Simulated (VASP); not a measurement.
CoSn2, 6 atoms in the cell. Symmetry: I4/mcm, No. 140, tetragonal system. Conventional cell: a = 5.815 Å, b = 5.815 Å, c = 4.974 Å, α = 90.00°, β = 90.00°, γ = 90.00°. Co (site symmetry 422) has 2 Co at 2.49 Å and 8 Sn at 2.50 Å within 3.3 Å. Within 3.3 Å of Sn (site symmetry m2m) lie 4 Co at 2.50 Å and 11 Sn at 2.70 to 3.14 Å. 

```yaml
Program: VASP 6.6.1
Task: single point
Functional: PBEsol
Potentials_or_basis: VASP PAW PBE potentials, release 64 (Co, Sn_d)
Cutoff: 520 eV
k_mesh: 10 × 10 × 10
Occupations: gaussian, width 0.1 eV
Spin: no spin polarisation
Dipole_correction: no
Further_INCAR_settings: ALGO = Fast; EDIFF = 1e-06; NBANDS = 46
```

Potentials or basis: VASP PAW PBE potentials, release 64 (Co, Sn_d).

The run is started by

```console
$ cat potpaw_PBE.64/Co/POTCAR potpaw_PBE.64/Sn_d/POTCAR > POTCAR
$ mpirun -np 1 vasp_std > vasp.out
```

Hardware: 1 thread of Intel(R) Xeon(R) Platinum 8175M CPU @ 2.50GHz (Skylake/Cascade Lake), on a shared host.

Problem. How long does it take, and how much memory?

Solution. Wall time 9.2 min on 1 thread of Intel(R) Xeon(R) Platinum 8175M CPU @ 2.50GHz (Skylake/Cascade Lake), on a shared host, peak memory 0.42 GiB. Counts: scf iterations 18, k points 102.
